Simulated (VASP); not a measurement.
Write the native input for VASP 6.6.1 that does the following.

```
Task                   : single point
Functional             : PBE
Potentials or basis    : VASP PAW PBE potentials, release 64 (Cu, Ru_pv)
Cutoff                 : 600 eV
k mesh                 : 5 × 5 × 3
Occupations            : gaussian, width 0.2 eV
Spin                   : no spin polarisation
Dipole correction      : no
Further INCAR settings : ALGO = Normal; EDIFF = 1e-06; NBANDS = 37
```

The structure of Cu4Ru lies in POSCAR:

```
Cu4Ru
1.0
    4.1188047175      0.0000000000      0.0000000000
   -2.0594023588      3.5669895186      0.0000000000
    0.0000000000      0.0000000000      4.8173153665
Cu Ru
4 1
Direct
    0.3333333333      0.6666666667      0.3907712649
    0.6666666667      0.3333333333      0.3907712649
    0.3333333333      0.6666666667      0.8821398535
    0.6666666667      0.3333333333      0.8821398535
    0.0000000000      0.0000000000      0.1364560633
```

The cell was generated, and may not be a known phase.

One way to write it, as run:

INCAR

```
SYSTEM = Cu4Ru
PREC     = Accurate       ! precision mode
ENCUT    = 600            ! plane-wave cutoff, eV
EDIFF    = 1E-6           ! SCF threshold, eV
ISMEAR   = 0              ! smearing method
SIGMA    = 0.2            ! smearing width, eV
LREAL    = .FALSE.        ! projectors in reciprocal space
LASPH    = .TRUE.         ! aspherical terms in the spheres
NELM     = 120            ! most SCF steps
ALGO     = Normal         ! electronic algorithm
ISIF     = 2              ! what is computed and relaxed
LWAVE    = .FALSE.        ! write WAVECAR
LCHARG   = .FALSE.        ! write CHGCAR
GGA      = PE             ! functional
NBANDS   = 37             ! bands
GGA_COMPAT= .FALSE.
```

KPOINTS

```
Automatic mesh
0
G
  5 5 3
  0 0 0
```

Potentials or basis: VASP PAW PBE potentials, release 64 (Cu, Ru_pv).

Launch:

```sh
$ cat potpaw_PBE.64/Cu/POTCAR potpaw_PBE.64/Ru_pv/POTCAR > POTCAR
$ mpirun -np 1 vasp_std > vasp.out
```

Results of the run:

```yaml
Pressure: 0.2 GPa
Largest_force: 0.006 eV/Å
Band_gap_on_the_k_mesh: zero (bands 29 and 30 overlap by 0.55 eV)
```

Caveat: the k points lie up to 0.43 Å⁻¹ apart, too coarse for converged energies and pressures of a metal.

Run time: 34 s on 1 thread of Intel(R) Xeon(R) Processor (Emerald Rapids), with other jobs on the host, peak memory 0.22 GiB.
